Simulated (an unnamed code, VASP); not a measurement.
**Fe2O3 in VASP and in the unnamed code**

The input INCAR:

```
PREC = Accurate
ENCUT = 600
EDIFF = 1E-7
ISMEAR = -1
SIGMA = 0.05
LREAL = F
LASPH = T
NELM = 200
ALGO = Normal
ISIF = 3
LWAVE = F
LCHARG = F
ISPIN = 2
MAGMOM = 3 3 3 3 0 0 0 0 0 0
LORBIT = 11
LMAXMIX = 4
GGA = RE
IVDW = 12
IBRION = 2
NSW = 60
EDIFFG = -0.01
GGA_COMPAT = F
NELMIN = 4
KPAR = 4
```

KPOINTS

```
Automatic mesh
0
Gamma
  7 7 7
```

The input POSCAR:

```
Fe2O3
1.0
    2.5190000000      1.4543453281      4.5906666667
   -2.5190000000      1.4543453281      4.5906666667
    0.0000000000     -2.9086906562      4.5906666667
Fe O
4 6
Direct
    0.3553000000      0.3553000000      0.3553000000
    0.1447000000      0.1447000000      0.1447000000
    0.6447000000      0.6447000000      0.6447000000
    0.8553000000      0.8553000000      0.8553000000
    0.5559000000      0.2500000000      0.9441000000
    0.2500000000      0.9441000000      0.5559000000
    0.9441000000      0.5559000000      0.2500000000
    0.4441000000      0.7500000000      0.0559000000
    0.7500000000      0.0559000000      0.4441000000
    0.0559000000      0.4441000000      0.7500000000
```

Contents of input.yaml:

```yaml
crystal:
  lattice:
    - [2.519, 1.4543453281, 4.5906666667]
    - [-2.519, 1.4543453281, 4.5906666667]
    - [0.0, -2.9086906562, 4.5906666667]
  atoms:
    - { symbol: Fe, position: [0.3553, 0.3553, 0.3553], spin: 3.0 }
    - { symbol: Fe, position: [0.1447, 0.1447, 0.1447], spin: 3.0 }
    - { symbol: Fe, position: [0.6447, 0.6447, 0.6447], spin: 3.0 }
    - { symbol: Fe, position: [0.8553, 0.8553, 0.8553], spin: 3.0 }
    - { symbol: O, position: [0.5559, 0.25, 0.9441] }
    - { symbol: O, position: [0.25, 0.9441, 0.5559] }
    - { symbol: O, position: [0.9441, 0.5559, 0.25] }
    - { symbol: O, position: [0.4441, 0.75, 0.0559] }
    - { symbol: O, position: [0.75, 0.0559, 0.4441] }
    - { symbol: O, position: [0.0559, 0.4441, 0.75] }
hamiltonian:
  xc: revpbe
  pseudopotentials: { kind: paw }
  dispersion: d3bj
magnetization:
  spin_polarized: true
kpoints:
  mp_grid: { grid: [7, 7, 7] }
scf:
  occupations: { method: fermi_dirac, width: 0.05 }
output:
  forces: true
  stress: true
relax:
  f_tol: 0.01
  max_steps: 40
  cell: { stress_tol: 0.05 }
```

Alike in both runs: task relaxation of cell and atoms; functional revPBE; dispersion D3(BJ); k mesh 7 × 7 × 7; occupations fermi-dirac, width 0.05 eV; collinear spin.

```csv
,VASP,unnamed code
version,VASP 6.6.1,unnamed code
potentials or method,"VASP PAW PBE potentials, release 64 (Fe, O)",unnamed-code PAW
plane-wave cutoff (eV),600,420
valence electrons in the cell,68,100
```

VASP gave:

- net moment per atom (μB): 0.40
- size of the moment on the site where the two differ most (μB): 0.94
- relaxed volume (Å³/atom): 8.70
- relaxed length of the cell vector where the two differ most in proportion (Å): 5.210

Which values does the unnamed code return?

net moment per atom (μB): 0.40; size of the moment on the site where the two differ most (μB): 0.86; relaxed volume (Å³/atom): 8.66; relaxed length of the cell vector where the two differ most in proportion (Å): 5.205.

VASP's potentials were made for PBE, not for revPBE. Site moments also hang on the region over which each program counts them. VASP's potentials hold 68 valence electrons a cell and the unnamed code's 100, so a difference there can come from the potentials and not from the codes.

Noted on the unnamed code's run: the plane-wave basis is chosen anew once the cell has moved, so the energies of steps on either side of that aren't comparable.

Time and hardware:

|  | VASP | unnamed code |
| --- | --- | --- |
| wall time | not given | 136 s |
| run on | 4 cores (one MPI rank each) | 4 threads |
| processor | virtual AMD Turin | Intel Xeon at 2.7 GHz |
| launch command | `mpirun -np 4 vasp_std > vasp.out` | `dft run input.yaml --threads 4 --pin off --max-ram 11264MiB --backend cpu --events-out ev --progress --plain --runs-dir out` |

Each time is that of a single run on a shared host, so it is rough. The unnamed code's time covers its whole relaxation, of 13 steps. The unnamed code was a development build. These times show the scale of the cost.
